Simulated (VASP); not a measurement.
A run of VASP 6.6.1:

The input INCAR:

```
  PREC = Accurate
  ENCUT = 510
  EDIFF = 1E-6
  ISMEAR = -1
  SIGMA = 0.02
  LREAL = False
  LASPH = True
  NELM = 120
  ALGO = Normal
  ISIF = 2
  LWAVE = False
  LCHARG = False
  GGA = PE
  NBANDS = 21
  GGA_COMPAT = False
```

The input KPOINTS:

```
regular mesh
0
Gamma
  8 8 8
```

Contents of POSCAR:

```
GaAs
1.0
   -0.0530361955      2.8367106019      2.8367106019
    2.8367106019     -0.0530361955      2.8367106019
    2.8367106019      2.8367106019     -0.0530361955
Ga As
1 1
Direct
   -0.0011604771     -0.0011604771     -0.0011604771
    0.2511604771      0.2511604771      0.2511604771
```

Potentials or basis: VASP PAW PBE potentials, release 64 (Ga_d, As_d).

The run is started by

```bash
$ cat potpaw_PBE.64/Ga_d/POTCAR potpaw_PBE.64/As_d/POTCAR > POTCAR
$ mpirun -np 1 vasp_std > vasp.out
```

Hardware: 1 thread of Intel(R) Xeon(R) Platinum 8375C CPU @ 2.90GHz (Ice Lake) (shared host).

Task: Estimate the wall time of this run.

Result: Run time: 50 s on 1 thread of Intel(R) Xeon(R) Platinum 8375C CPU @ 2.90GHz (Ice Lake), with other jobs on the host, peak memory 0.2 GiB. Counts: scf iterations 12, k points 65.
